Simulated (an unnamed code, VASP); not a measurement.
# Si in VASP and in the unnamed code

```xyz
4
Lattice="-3.3111 3.3111 1.9187 3.3111 -3.3111 1.9187 3.0011 3.0011 -1.9187" Properties=species:S:1:pos:R:3 pbc="T T T"
Si    1.0728    1.0728    0.0000
Si    1.9283    1.9283    1.9187
Si    2.1275   -2.1275    1.9187
Si   -2.1275    2.1275    1.9187
```

Change from the starting cell: engineering shear strain xy -0.0933, equal normal strain along x and y -0.0500.

Alike in both runs: task single point; functional PBEsol; k mesh 10 × 10 × 10; occupations gaussian, width 0.03 eV; no spin polarisation.

|  | VASP | unnamed code |
| --- | --- | --- |
| version | VASP 6.6.1 | unnamed code |
| potentials or method | VASP PAW PBE potentials, release 64 (Si) | scalar-relativistic, plane waves, PAW |
| plane-wave cutoff (eV) | 520 | 420 |
| valence electrons in the cell | 16 | 16 |

|  | VASP | unnamed code | unnamed code less VASP |
| --- | --- | --- | --- |
| gap on the k mesh at the Fermi level (eV) | none | none | - |
| pressure (GPa) | 10.6 | 10.5 | -0.13 |
| traceless stress, the component that is largest in VASP (GPa) | -5.89 | -5.86 | +0.031 |
| rms of the force components (eV/Å) | 0.681 | 0.678 | -0.0035 |

VASP's potentials were made for PBE, not for PBEsol, and the unnamed code warns of the same on its side. Atom by atom the forces differ by 0.003 eV/Å (rms over components). A gap of «none» marks a metal or a gap that the smearing closes.

Run times:

- unnamed code: 14 s of wall time on 1 thread of an Intel Xeon Platinum 8375C (Ice Lake), started by `dft run input.yaml --threads 1 --pin off --max-ram 2048MiB --backend cpu --events-out ev --progress --plain --runs-dir out`.

Each time is that of a single run on a shared host, so it is rough. A run may also have computed things that aren't shown. The unnamed code was a development build.
